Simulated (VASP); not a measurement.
# Al2O3 (R-3) in VASP: further runs

The runs below take Al2O3 through single point, relaxation of cell and atoms, with LDA.

All numbers are computed with VASP 6.6.1; they aren't measurements. Logs are shortened: lines on timing, memory, paths and dates and some standing lists are left out, and cuts for length are marked.

**1. The cell of the first run**

The structure is trigonal, space group R-3 (No. 148). Conventional cell: a = 4.771 Å, b = 4.771 Å, c = 13.292 Å, α = 90.00°, β = 90.00°, γ = 120.00°. Al (site symmetry -3) has 6 O at 1.90 Å within 2.5 Å. Within 2.6 Å of Al (site symmetry -3) lie 6 O at 1.90 Å and 2 Al at 2.57 Å. Within 2.4 Å of Al (site symmetry 3) lie 6 O at 1.82 to 1.99 Å. Within 2.4 Å of O (site symmetry 1) lie 4 Al at 1.82 to 1.99 Å.

**2. Single point, LDA**

The input, INCAR:

```
ALGO     = Normal         # electronic algorithm
EDIFF    = 1E-6           # SCF threshold, eV
ENCUT    = 600            # plane-wave cutoff, eV
GGA      = CA             # functional
GGA_COMPAT= F            
ISIF     = 2              # what is computed and relaxed
ISMEAR   = 0              # smearing method
LASPH    = T              # aspherical terms in the spheres
LCHARG   = F              # write CHGCAR
LREAL    = F              # projectors in reciprocal space
LWAVE    = F              # write WAVECAR
NBANDS   = 35             # bands
NELM     = 120            # most SCF steps
PREC     = Accurate       # precision mode
SIGMA    = 0.02           # smearing width, eV
```

The input, KPOINTS:

```
k-points
0
Gamma
  6 6 6
```

The input, POSCAR:

```
Al2O3
1.0
    2.3853652403      1.3771912619      4.4307270343
   -2.3853652403      1.3771912619      4.4307270343
    0.0000000000     -2.7543825288      4.4307270328
Al O
4 6
Direct
    1.0000000000      0.0000000000      0.0000000000
    0.5000000000      0.5000000000      0.5000000000
    0.3064272913      0.3064272913      0.3064272913
    0.6935727087      0.6935727087      0.6935727087
    0.8912787998      0.6045099945      0.2791805941
    0.7208194059      0.1087212002      0.3954900055
    0.3954900055      0.7208194059      0.1087212002
    0.6045099945      0.2791805941      0.8912787998
    0.2791805941      0.8912787998      0.6045099945
    0.1087212002      0.3954900055      0.7208194059
```

Potentials or basis: VASP PAW LDA potentials, release 64 (Al, O).

Started as:

```
$ cat potpaw_LDA.64/Al/POTCAR potpaw_LDA.64/O/POTCAR > POTCAR
$ mpirun -np 1 vasp_std > vasp.out
```

OUTCAR:

```text
EDIFF = 1E-6
   ENCUT = 600
   GGA = CA
   ISIF = 2
   ISMEAR = 0
   LASPH = T
   LREAL = F
   NELM = 120
   PREC = Accurate

 ion  position               nearest neighbor table
   1  0.000  0.000  0.000-   5 1.90  10 1.90   9 1.90   6 1.90   7 1.90   8 1.90   4 2.78   3 2.78
                             4 2.78   4 2.78   3 2.78   3 2.78
   2  0.500  0.500  0.500-   5 1.90  10 1.90   8 1.90   7 1.90   9 1.90   6 1.90   3 2.57   4 2.57
                             3 3.32   4 3.32   3 3.32   3 3.32   4 3.32   4 3.32
   3  0.306  0.306  0.306-   9 1.82   8 1.82   5 1.82   7 1.99  10 1.99   6 1.99   2 2.57   1 2.78
                             1 2.78   1 2.78   4 2.85   4 2.85   4 2.85   2 3.32   2 3.32   2 3.32
   4  0.694  0.694  0.694-   6 1.82   7 1.82  10 1.82   8 1.99   5 1.99   9 1.99   2 2.57   1 2.78
                             1 2.78   1 2.78   3 2.85   3 2.85   3 2.85   2 3.32   2 3.32   2 3.32
   5  0.891  0.605  0.279-   3 1.82   1 1.90   2 1.90   4 1.99
   6  0.721  0.109  0.395-   4 1.82   1 1.90   2 1.90   3 1.99
   7  0.395  0.721  0.109-   4 1.82   1 1.90   2 1.90   3 1.99
   8  0.605  0.279  0.891-   3 1.82   1 1.90   2 1.90   4 1.99
   9  0.279  0.891  0.605-   3 1.82   1 1.90   2 1.90   4 1.99
  10  0.109  0.395  0.721-   4 1.82   1 1.90   2 1.90   3 1.99

  LATTYP: Found a trigonal (rhomboedric) cell.
 ALAT       =     5.2170839704
 COS(alpha) =     0.5818962000

  Lattice vectors:

 A1 = (   2.3853652403,   1.3771912619,   4.4307270343)
 A2 = (  -2.3853652403,   1.3771912619,   4.4307270343)
 A3 = (   0.0000000000,  -2.7543825288,   4.4307270328)

Analysis of symmetry for initial positions (statically):
=====================================================================
 Subroutine PRICEL returns:
 Original cell was already a primitive cell.

 Routine SETGRP: Setting up the symmetry group for a
 trigonal (rhombohedral) supercell.

 Subroutine GETGRP returns: Found  6 space group operations
 (whereof  6 operations were pure point group operations)
 out of a pool of 12 trial point group operations.

The static configuration has the point symmetry S_6 .

Analysis of symmetry for dynamics (positions and initial velocities):
=====================================================================
 Subroutine PRICEL returns:
 Original cell was already a primitive cell.

 Routine SETGRP: Setting up the symmetry group for a
 trigonal (rhombohedral) supercell.

 Subroutine GETGRP returns: Found  6 space group operations
 (whereof  6 operations were pure point group operations)
 out of a pool of 12 trial point group operations.

[... 127 lines left out ...]
   NELECT =      48.0000    total number of electrons
   NUPDOWN=      -1.0000    fix difference up-down
   EMIN   =  10.00;   EMAX   =-10.00  energy-range for DOS
   EFERMI =   0.00;   METHOD = LEGACY
   ISMEAR =     0;   SIGMA  =   0.02  broadening in eV -4-tet -1-fermi 0-gaus
   EFERMI_NEDOS =   21; number of points for ismear=-14 and -15
   IALGO  =     38    algorithm
   IMIX   =      4    mixing-type and parameters
     AMIX     =   0.40;   BMIX     =  1.00
     AMIX_MAG =   1.60;   BMIX_MAG =  1.00
  volume/ion in A,a.u.               =       8.73        58.93
  Fermi-wavevector in a.u.,A,eV,Ry     =   1.341004  2.534130 24.467249  1.798292
  Thomas-Fermi vector in A             =   2.469272
   LORBIT       =      0    0 simple, 1 ext, 2 COOP (PROOUT), +10 PAW based schemes
   GGA     = CA    functional components
   LHFCALC =     F    Hartree Fock is set to
   AEXX    =    0.0000 exact exchange contribution
   IVDW    =     0    specifies the selected vdW correction
   LEPSILON=     F    determine dielectric tensor
   LRPA    =     F    only Hartree local field effects (RPA)
 non-spin polarized calculation
 Gauss-broadening in eV      SIGMA  =   0.02
  energy-cutoff  :      600.00
  volume of cell :       87.33
 maximum number of plane-waves:      2951
 NGX is ok and might be reduce to    42
   NGX = 21   NGY = 21   NGZ = 21

 number of electron      47.9999993 magnetization

 Free energy of the ion-electron system (eV)
  ---------------------------------------------------
  ext. energy  EPLUGINS =         0.00000000
  ---------------------------------------------------
  free energy    TOTEN  =       -82.28844817 eV

  energy without entropy =      -82.28844817  energy(sigma->0) =      -82.28844817

 E-fermi :   5.4425     XC(G=0): -11.9302

 val. band max:        5.3255287799   @ k =   0.1667   0.1667   0.1667
 cond. band min:      11.5171024122   @ k =   0.0000   0.0000   0.0000
 fundamental gap:      6.1915736323
 Fermi energy:         5.4424863943

 k-point     1 :       0.0000    0.0000    0.0000
  band No.  band energies     occupation
      1     -13.8108      2.00000
      2     -11.2538      2.00000
      3     -10.8861      2.00000
      4     -10.8861      2.00000
      5     -10.8656      2.00000
      6     -10.8656      2.00000
[... 901 lines left out ...]
     34      18.3800      0.00000
     35      18.7809      0.00000

 [... further k-points ...]

------------------------ aborting loop because EDIFF is reached ----------------------------------------

  FORCE on cell =-STRESS in cart. coord.  units (eV):
  Direction    XX          YY          ZZ          XY          YZ          ZX
  --------------------------------------------------------------------------------------
  -------------------------------------------------------------------------------------
  Total        0.3933404      0.3933404      0.2071571      0.0000000      0.0000000      0.0000000
  in kB        7.2161207      7.2161207      3.8004495      0.0000001      0.0000000      0.0000000
  external PRESSURE =       6.0775636 kB  Pullay stress =       0.0000000 kB

 VOLUME and BASIS-vectors are now :
 -----------------------------------------------------------------------------
  energy-cutoff  :      600.00
  volume of cell :       87.33
      direct lattice vectors                 reciprocal lattice vectors
     2.385365240  1.377191262  4.430727034     0.209611506  0.121019259  0.075232198
    -2.385365240  1.377191262  4.430727034    -0.209611506  0.121019259  0.075232198
     0.000000000 -2.754382529  4.430727033     0.000000000 -0.242038519  0.075232198

 POSITION                                       TOTAL-FORCE (eV/Angst)
 -----------------------------------------------------------------------------------
      0.00000      0.00000      0.00000         0.000000     -0.000000     -0.000000
      0.00000     -0.00000      6.64609        -0.000000     -0.000000     -0.000000
      0.00000     -0.00000      4.07309         0.000000      0.000000     -0.017084
      0.00000     -0.00000      9.21909         0.000000     -0.000000      0.017084
      0.68405      1.29102      7.86440        -0.019295      0.001334     -0.021802
      1.46008      0.05311      5.42778        -0.008492      0.017377      0.021802
     -0.77603      1.23791      5.42778        -0.010803     -0.016043      0.021802
      0.77603     -1.23791      7.86440         0.010803      0.016043     -0.021802
     -1.46008     -0.05311      7.86440         0.008492     -0.017377     -0.021802
     -0.68405     -1.29102      5.42778         0.019295     -0.001334      0.021802
 -----------------------------------------------------------------------------------
    total drift:                                0.000000     -0.000000     -0.000000

  FREE ENERGIE OF THE ION-ELECTRON SYSTEM (eV)
  ---------------------------------------------------
  free  energy   TOTEN  =       -82.2884481672 eV

  energy  without entropy=      -82.2884481672  energy(sigma->0) =      -82.28844817
```

stdout:

```text
POSCAR found type information on POSCAR AlO
 POSCAR found :  2 types and      10 ions
 scaLAPACK will be used
 LDA part: xc-table for (Slater(with rela. corr.)+CA(PZ))
 , standard interpolation
 POSCAR, INCAR and KPOINTS ok, starting setup
 FFT: planning ... GRIDC
 FFT: planning ... GRID_SOFT
 FFT: planning ... GRID
 WAVECAR not read
 entering main loop
```

It took 3.6 min on 1 thread of Oxide Virtual Turin-like, shared host; peak memory 0.23 GiB.

Results:

```
Free energy            : -82.2884 eV
Pressure               : 0.6 GPa
Largest force          : 0.029 eV/Å
Band gap on the k mesh : 6.19 eV (least direct gap 6.21 eV)
```

Forces on the atoms (eV/Å):
```
Al   0.000  0.000  0.000
Al   0.000  0.000  0.000
Al   0.000  0.000 -0.017
Al   0.000  0.000  0.017
O   -0.019  0.001 -0.022
O   -0.008  0.017  0.022
O   -0.011 -0.016  0.022
O    0.011  0.016 -0.022
O    0.008 -0.017 -0.022
O    0.019 -0.001  0.022
```

A k mesh can miss the band edges.

**3. Relaxation of cell and atoms, LDA**

This run uses another cell than the first one, of 8.90 Å³/atom.

The input, INCAR:

```
SYSTEM = Al2O3
PREC     = Accurate       ! precision mode
ENCUT    = 600            ! plane-wave cutoff, eV
EDIFF    = 1E-7           ! SCF threshold, eV
ISMEAR   = 0              ! smearing method
SIGMA    = 0.02           ! smearing width, eV
LREAL    = .False.        ! projectors in reciprocal space
LASPH    = .True.         ! aspherical terms in the spheres
NELM     = 120            ! most SCF steps
ALGO     = Normal         ! electronic algorithm
ISIF     = 3              ! what is computed and relaxed
LWAVE    = .False.        ! write WAVECAR
LCHARG   = .False.        ! write CHGCAR
IBRION   = 2              ! ionic algorithm
NSW      = 100            ! ionic steps
EDIFFG   = -0.002         ! ionic threshold
GGA_COMPAT= .False.      
NELMIN   = 4
```

The input, KPOINTS:

```
Automatic mesh
0
Gamma
  6 6 6
  0 0 0
```

The input, POSCAR:

```
Al2O3
1.0
    2.3988000100      1.3849478300      4.4627087000
   -2.3988000100      1.3849478300      4.4627087000
    0.0000000000     -2.7698956700      4.4627087000
Al O
4 6
Direct
    1.0000000000      0.0000000000      0.0000000000
    0.5000000000      0.5000000000      0.5000000000
    0.3068018500      0.3068018500      0.3068018500
    0.6931981500      0.6931981500      0.6931981500
    0.8920274800      0.6039622900      0.2796385300
    0.7203614700      0.1079725200      0.3960377100
    0.3960377100      0.7203614700      0.1079725200
    0.6039622900      0.2796385300      0.8920274800
    0.2796385300      0.8920274800      0.6039622900
    0.1079725200      0.3960377100      0.7203614700
```

Potentials or basis: VASP PAW LDA potentials, release 64 (Al, O).

Started as:

```
$ cat potpaw_LDA.64/Al/POTCAR potpaw_LDA.64/O/POTCAR > POTCAR
$ mpirun -np 1 vasp_std > vasp.out
```

Wall time 17 min (1 thread of Oxide Virtual Turin-like, shared host); peak memory 0.23 GiB.

The run converged. Its results:

```
Free energy                           : -82.2948 eV
Relaxed volume                        : 8.75 Å³/atom
Relaxed cell                          : a = 5.218 Å, b = 5.218 Å, c = 5.218 Å, α = 54.46°, β = 54.46°, γ = 54.46°
Space group after relaxing (to 0.1 Å) : R-3 (No. 148)
Energy gained by relaxing             : 1.6 meV/atom
Ionic steps                           : 11
Pressure after relaxing               : 0.0 GPa
Band gap on the k mesh                : 6.16 eV (least direct gap 6.18 eV)
```

Step by step:
```csv
step,energy change (eV),largest force (eV/Å),pressure (GPa),volume (Å³)
1,0.0000,0.0761,-3.43,88.96
2,-0.0016,0.1958,3.39,86.52
3,-0.0142,0.0919,-0.01,87.69
4,-0.0155,0.0521,-0.03,87.58
5,-0.0156,0.0556,-0.03,87.57
6,-0.0159,0.0345,0.01,87.52
7,-0.0160,0.0265,0.03,87.50
8,-0.0160,0.0046,0.00,87.51
9,-0.0160,0.0042,-0.01,87.51
10,-0.0160,0.0042,0.00,87.51
11,-0.0160,0.0007,0.01,87.51
```

Final structure:
```cif
data_structure
_symmetry_space_group_name_H-M 'P 1'
_symmetry_Int_Tables_number 1
_cell_length_a 5.2183
_cell_length_b 5.2183
_cell_length_c 5.2183
_cell_angle_alpha 54.464
_cell_angle_beta 54.464
_cell_angle_gamma 54.464
_cell_volume 87.51
loop_
_atom_site_label
_atom_site_type_symbol
_atom_site_fract_x
_atom_site_fract_y
_atom_site_fract_z
_atom_site_occupancy
Al1 Al 0.00000 0.00000 0.00000 1
Al2 Al 0.50000 0.50000 0.50000 1
Al3 Al 0.30622 0.30622 0.30622 1
Al4 Al 0.69378 0.69378 0.69378 1
O1 O 0.89102 0.60468 0.27917 1
O2 O 0.72083 0.10898 0.39532 1
O3 O 0.39532 0.72083 0.10898 1
O4 O 0.60468 0.27917 0.89102 1
O5 O 0.27917 0.89102 0.60468 1
O6 O 0.10898 0.39532 0.72083 1
```

Levels at points of the mesh, in eV from the valence-band top:
```csv
k point,band 22,band 23,band 24,band 25,band 26,band 27
"(0.00, 0.00, 0.00)",-0.03,-0.02,-0.02,6.16,8.91,10.82
"(0.50, 0.00, 0.00)",-0.91,-0.23,-0.22,9.04,9.22,9.55
"(0.50, 0.50, 0.00)",-0.79,-0.45,-0.40,9.24,9.26,9.99
"(0.50, 0.50, 0.50)",-0.82,-0.07,-0.07,8.29,8.34,10.54
```

A k mesh can miss the band edges.
